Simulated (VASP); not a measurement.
A run of VASP 6.6.1 is set up as follows.

File INCAR:

```
  ALGO = Normal
  EDIFF = 1E-8
  ENCUT = 600
  GGA = PE
  GGA_COMPAT = F
  IBRION = 8
  ISIF = 2
  ISMEAR = 0
  LASPH = T
  LCHARG = F
  LEPSILON = T
  LREAL = F
  LWAVE = F
  NBANDS = 11
  NELM = 120
  NSW = 1
  PREC = Accurate
  SIGMA = 0.01
```

KPOINTS

```
k-points
0
Gamma
  10 10 10
```

File POSCAR:

```
SiC
1.0
    0.0000000000      2.1751745497      2.1751745497
    2.1751745497      0.0000000000      2.1751745497
    2.1751745497      2.1751745497      0.0000000000
Si C
1 1
Direct
    0.0000000000      0.0000000000      0.0000000000
    0.2500000000      0.2500000000      0.2500000000
```

Potentials or basis: VASP PAW PBE potentials, release 64 (Si, C).

Run with:

```bash
$ cat potpaw_PBE.64/Si/POTCAR potpaw_PBE.64/C/POTCAR > POTCAR
$ mpirun -np 1 vasp_std > vasp.out
```

Problem. Estimate the electronic dielectric tensor (diagonal).

Solution. 6.99.

Problem. What does it give for the Born charges (mean of the diagonal)?

Solution. Si +2.70; C -2.70 e.

Problem. What does it give for the highest phonon frequency at Γ, LO-TO splitting left out?

Solution. 792 cm⁻¹.

Born effective charge tensors (e):
atom 1, Si
```
2.70 0.00 0.00
0.00 2.70 0.00
0.00 0.00 2.70
```
atom 2, C
```
-2.70  0.00  0.00
 0.00 -2.70  0.00
 0.00  0.00 -2.70
```

Caveat: the cell stands under pressure or tension, which shifts response properties.

The PBE phonon run behind this took 6.7 min (wall time) on one MPI rank of Intel Xeon 8481C. The host was shared, so the time is rough.
